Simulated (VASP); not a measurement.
Set up this calculation in VASP 6.6.1, as the native input.

```
Task                   : single point
Functional             : r2SCAN
Dispersion             : D4
Potentials or basis    : VASP PAW PBE potentials, release 64 (Cu, O)
Cutoff                 : 660 eV
k mesh                 : 6 × 6 × 6
Occupations            : fermi-dirac, width 0.05 eV
Spin                   : no spin polarisation
Dipole correction      : no
Further INCAR settings : ALGO = Normal; EDIFF = 1e-06; NBANDS = 37
```

Cu2O:

```
Cu O
1.0
     4.17304    0.00000    0.00000
     0.00000    4.17304    0.00000
     0.00000    0.00000    4.17304
Cu O
4 2
Cartesian
  3.1298 1.0433 3.1298
  3.1298 3.1298 1.0433
  1.0433 3.1298 3.1298
  1.0433 1.0433 1.0433
  2.0865 2.0865 2.0865
  0.0000 0.0000 0.0000
```

The input as run:

POSCAR

```
Cu2O
1.0
    4.1730368231      0.0000000000      0.0000000000
    0.0000000000      4.1730368231      0.0000000000
    0.0000000000      0.0000000000      4.1730368231
Cu O
4 2
Direct
    0.7500000000      0.2500000000      0.7500000000
    0.7500000000      0.7500000000      0.2500000000
    0.2500000000      0.7500000000      0.7500000000
    0.2500000000      0.2500000000      0.2500000000
    0.5000000000      0.5000000000      0.5000000000
    0.0000000000      0.0000000000      0.0000000000
```

INCAR.step1

```
ALGO = Normal ; EDIFF = 1E-5
ENCUT = 660 ; GGA = PE
GGA_COMPAT = False ; ISMEAR = -1
LASPH = True ; LCHARG = False
LREAL = False ; LWAVE = True
NBANDS = 37 ; NELM = 120
PREC = Accurate ; SIGMA = 0.05
```

INCAR.step2

```
ALGO = Normal ; EDIFF = 1E-6
ENCUT = 660 ; GGA_COMPAT = False
ISIF = 2 ; ISMEAR = -1
ISTART = 1 ; IVDW = 13
LASPH = True ; LCHARG = False
LMIXTAU = True ; LREAL = False
LWAVE = False ; METAGGA = R2SCAN
NBANDS = 37 ; NELM = 120
PREC = Accurate ; SIGMA = 0.05
VDW_A1 = 0.51559235 ; VDW_A2 = 5.77342911
VDW_S6 = 1.0 ; VDW_S8 = 0.6018749
```

KPOINTS

```
k-points
0
Gamma
  6 6 6
```

Potentials or basis: VASP PAW PBE potentials, release 64 (Cu, O).

Command:

```console
$ cat potpaw_PBE.64/Cu/POTCAR potpaw_PBE.64/O/POTCAR > POTCAR
$ cp INCAR.step1 INCAR
$ mpirun -np 1 vasp_std > vasp.out
$ cp INCAR.step2 INCAR
$ mpirun -np 1 vasp_std > vasp.out
```

Results of the run:

```yaml
Pressure: 7.2 GPa
Band_gap_on_the_k_mesh: 0.92 eV
Dispersion_energy_per_atom: -0.130 eV
```

Caveat: the cell stands under pressure; the PAW data sets were made with another functional, which shifts forces and pressure a little.

It took 5.2 min on 1 thread of Intel Xeon 8259CL (shared host), peak memory 0.25 GiB.
